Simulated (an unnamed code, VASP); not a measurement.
**HfO2 in VASP and in the unnamed code**

```xyz
12
Lattice="5.2195 0.0000 0.0000 0.0000 5.0048 0.0000 0.0000 0.0000 5.0327" Properties=species:S:1:pos:R:3 pbc="T T T"
Hf    5.0472    3.6661    3.7314
Hf    2.7820    3.6661    1.2151
Hf    2.4375    1.3387    3.7314
Hf    0.1723    1.3387    1.2151
O     3.2994    4.6477    4.4251
O     4.5298    4.6477    1.9087
O     1.2211    2.7020    2.4776
O     1.3886    2.7020    4.9939
O     3.9984    2.3028    4.9939
O     3.8308    2.3028    2.4776
O     0.6896    0.3571    4.4251
O     1.9201    0.3571    1.9087
```

Alike in both runs: task single point; functional PBEsol; dispersion D3(BJ); k mesh 5 × 6 × 5; occupations fermi-dirac, width 0.05 eV; no spin polarisation.

```csv
,VASP,unnamed code
version,VASP 6.6.1,unnamed code
potentials or method,"VASP PAW PBE potentials, release 64 (Hf_pv, O)",unnamed-code PAW
plane-wave cutoff (eV),520,420
valence electrons in the cell,88,152
```

The unnamed code gave:

```
gap on the k mesh at the Fermi level (eV)                     : 4.38
least direct gap on the mesh (eV)                             : 4.59
pressure (GPa)                                                : -1.7
traceless stress, the component that is largest in VASP (GPa) : 0.12
rms of the force components (eV/Å)                            : 0.047
```

Task: What did VASP give for the same quantities?

Result: gap on the k mesh at the Fermi level (eV): 4.34; least direct gap on the mesh (eV): 4.55; pressure (GPa): -4.8; traceless stress, the component that is largest in VASP (GPa): 0.15; rms of the force components (eV/Å): 0.038.

VASP's potentials were made for PBE, not for PBEsol. Atom by atom the forces differ by 0.028 eV/Å (rms over components). VASP's potentials hold 88 valence electrons a cell and the unnamed code's 152, so a difference there can come from the potentials and not from the codes.

Neither program's run includes spin-orbit coupling. Noted on the unnamed code's run: odd divisions of the mesh miss points on the zone boundary, where band edges often lie, so the gap on the mesh can be too wide.

Cost of the runs:

|  | VASP | unnamed code |
| --- | --- | --- |
| wall time | not given | 23 s |
| run on | 1 core | 2 threads |
| processor | Intel Xeon 8259CL | Arm Neoverse V2 |
| launch command | `mpirun -np 1 vasp_std > vasp.out` | `dft run input.yaml --threads 2 --pin off --max-ram 5120MiB --backend cpu --events-out ev --progress --plain --runs-dir out` |

Each time is that of a single run on a shared host, so it is rough. A time includes anything else that the run computed. The unnamed code was a development build. These times show the scale of the cost.
